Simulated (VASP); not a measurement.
A run of VASP 6.6.1 is set up as follows.

The input INCAR:

```
PREC = Accurate ; ENCUT = 600
EDIFF = 1E-6 ; ISMEAR = 0
SIGMA = 0.15 ; LREAL = False
LASPH = True ; NELM = 120
ALGO = Normal ; ISIF = 2
LWAVE = False ; LCHARG = True
GGA = PE ; LELF = True
LVHAR = True ; NBANDS = 37
GGA_COMPAT = False
```

KPOINTS

```
Automatic mesh
0
Gamma
  4 4 2
```

File POSCAR:

```
Zn2SnO3
1.0
    3.1942713090      0.0000000000      0.0000000000
   -1.5971356545      2.7663201002      0.0000000000
    0.0000000000      0.0000000000      8.2108219484
Zn Sn O
2 1 3
Direct
    0.6666666667      0.3333333333      0.6475064494
    0.3333333333      0.6666666667      0.3524935506
    0.0000000000      0.0000000000      0.0000000000
    0.3333333333      0.6666666667      0.7893964461
    0.6666666667      0.3333333333      0.2106035539
    0.0000000000      0.0000000000      0.5000000000
```

Potentials or basis: VASP PAW PBE potentials, release 64 (Zn, Sn_d, O).

Run with:

```bash
$ cat potpaw_PBE.64/Zn/POTCAR potpaw_PBE.64/Sn_d/POTCAR potpaw_PBE.64/O/POTCAR > POTCAR
$ mpirun -np 1 vasp_std > vasp.out
```

Problem. Estimate the pressure.

Solution. 0.0 GPa.

Problem. What does it give for the band gap on the k mesh?

Solution. 0.55 eV (least direct gap 0.97 eV).

Problem. Estimate the largest force.

Solution. 0.028 eV/Å.

Stress tensor (GPa, compression positive):
```
 0.00  0.00  0.00
 0.00  0.00  0.00
 0.00  0.00 -0.12
```

Caveat: the k points lie up to 0.57 Å⁻¹ apart; semilocal functionals underestimate gaps, and a narrow one can read as zero; spin-orbit coupling is left out, which moves the levels of the heavy elements. A k mesh can miss the band edges.

Run time: the PBE single point behind this (6 atoms in its input) needed 38 s of wall time on one MPI rank of Intel Xeon (Emerald Rapids). The host was shared with other jobs.
